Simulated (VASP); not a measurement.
Input of a VASP 6.6.1 run:

The input INCAR:

```
SYSTEM = MnI3
ALGO = Normal ; EDIFF = 1E-6
ENCUT = 520 ; GGA = PE
ISIF = 2 ; ISMEAR = 0
ISPIN = 2 ; LASPH = .TRUE.
LCHARG = .TRUE. ; LDAU = .TRUE.
LDAUJ = 0 0 ; LDAUL = 2 -1
LDAUPRINT = 1 ; LDAUTYPE = 2
LDAUU = 3.9 0 ; LELF = .TRUE.
LMAXMIX = 4 ; LORBIT = 11
LREAL = .FALSE. ; LVHAR = .TRUE.
LWAVE = .FALSE. ; MAGMOM = 5.01 -0.15 -0.15 -0.15
NBANDS = 29 ; NELM = 150
PREC = Accurate ; SIGMA = 0.05
```

Contents of KPOINTS:

```
k-points
0
G
  6 6 6
  0 0 0
```

POSCAR

```
MnI3
1.0
    5.7107147180      0.0000000000      0.0000000000
    0.0000000000      5.7107147180      0.0000000000
    0.0000000000      0.0000000000      5.7107147180
Mn I
1 3
Direct
    0.0000000000      0.0000000000      0.0000000000
    0.5000000000      0.0000000000      0.0000000000
    0.0000000000      0.0000000000      0.5000000000
    0.0000000000      0.5000000000      0.0000000000
```

Potentials or basis: VASP PAW PBE potentials, release 64 (Mn_pv, I).

Command:

```sh
$ cat potpaw_PBE.64/Mn_pv/POTCAR potpaw_PBE.64/I/POTCAR > POTCAR
$ mpirun -np 1 vasp_std > vasp.out
```

Task: Estimate the pressure.

Result: 0.2 GPa.

Task: Predict the net moment.

Result: 4.19 μB per cell.

Task: Predict the site moments.

Result: Mn +4.51; I -0.13 μB.

Eigenvalues of the final occupation matrices:
```
    site  spin  trace               eigenvalues
site 1 d     1   4.65  0.92 0.92 0.94 0.94 0.94
site 1 d     2   0.22  0.02 0.02 0.02 0.08 0.08
```

Caveat: spin-orbit coupling is left out, which moves the levels of the heavy elements.

Run time: the PBE+U single point behind this (4 atoms in its input) took 2.4 min on one MPI rank of Intel Xeon 6975P-C (Granite Rapids). The host was shared with other jobs, which can slow a run.
